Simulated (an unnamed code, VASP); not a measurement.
This is a calculation of MnS for the unnamed code.

input.yaml

```yaml
crystal:
  lattice:
    - [3.9535769233, 0.0, 0.0]
    - [-1.9767884617, 3.4238980514, 0.0]
    - [0.0, 0.0, 6.34252886]
  atoms:
    - { symbol: Mn, position: [0.6666666667, 0.3333333333, 0.49884467], spin: 5.0 }
    - { symbol: Mn, position: [0.3333333333, 0.6666666667, 0.99884467], spin: 5.0 }
    - { symbol: S, position: [0.3333333333, 0.6666666667, 0.6261543] }
    - { symbol: S, position: [0.6666666667, 0.3333333333, 0.1261543] }
hamiltonian:
  xc: pbe
  pseudopotentials: { kind: paw }
magnetization:
  spin_polarized: true
  initial_magnetization: 10.0
  spin_locking: { lock_magnetization: hard }
kpoints:
  mp_grid: { grid: [7, 7, 4] }
scf:
  occupations: { method: fermi_dirac, width: 0.05 }
  lower_state_search: "off"
output:
  forces: true
  stress: true
  eigenvalues: true
```

Potentials or basis: unnamed-code PAW.

Run with:

```console
$ dft run input.yaml --threads 2 --pin off --max-ram 5632MiB --backend cpu --events-out ev --progress --plain --runs-dir out
```

Translate it to VASP 6.6.1. Potentials there: VASP PAW PBE potentials, release 64 (Mn_sv, S).

As run (the cutoff follows the program's own potentials):

INCAR

```
SYSTEM = MnS
PREC = Accurate
ENCUT = 680
EDIFF = 1E-6
ISMEAR = -1
SIGMA = 0.05
LREAL = .False.
LASPH = .True.
NELM = 200
ALGO = Normal
ISIF = 2
LWAVE = .False.
LCHARG = .True.
ISPIN = 2
MAGMOM = 5 5 0 0
LORBIT = 11
NUPDOWN = 10.0
LMAXMIX = 4
GGA = PE
LELF = .True.
LVHAR = .True.
NBANDS = 33
GGA_COMPAT = .False.
```

KPOINTS

```
regular mesh
0
Gamma
  7 7 4
  0 0 0
```

The input POSCAR:

```
MnS
1.0
    3.9535769233      0.0000000000      0.0000000000
   -1.9767884617      3.4238980514      0.0000000000
    0.0000000000      0.0000000000      6.3425288600
Mn S
2 2
Direct
    0.6666666667      0.3333333333      0.4988446700
    0.3333333333      0.6666666667      0.9988446700
    0.3333333333      0.6666666667      0.6261543000
    0.6666666667      0.3333333333      0.1261543000
```

Potentials or basis: VASP PAW PBE potentials, release 64 (Mn_sv, S).

Launch:

```sh
$ cat potpaw_PBE.64/Mn_sv/POTCAR potpaw_PBE.64/S/POTCAR > POTCAR
$ mpirun -np 1 vasp_std > vasp.out
```

Both were run:

|  | VASP | unnamed code | unnamed code less VASP |
| --- | --- | --- | --- |
| pressure (GPa) | 3.2 | 3.5 | +0.33 |
| traceless stress, the component that is largest in VASP (GPa) | 1.69 | 1.70 | +0.012 |
| rms of the force components (eV/Å) | 0.164 | 0.165 | +0.0017 |
| net moment per atom (μB) | 2.50 | 2.50 | 0.000 |
| size of the moment on the site where the two differ most (μB) | 0.11 | 0.14 | +0.038 |

Site moments also hang on the region over which each program counts them. Atom by atom the forces differ by 0.002 eV/Å (rms over components). With one functional, cell and mesh, what is left measures potentials, basis and numerics.

Run times:

- unnamed code: 1.8 s of wall time on 2 threads of an AMD EPYC 9R45 (Zen 5), started by `dft run input.yaml --threads 2 --pin off --max-ram 5632MiB --backend cpu --events-out ev --progress --plain --runs-dir out`.

Each run was timed once on a shared host, so it is rough. A time includes anything else that the run computed. The unnamed code was a development build.
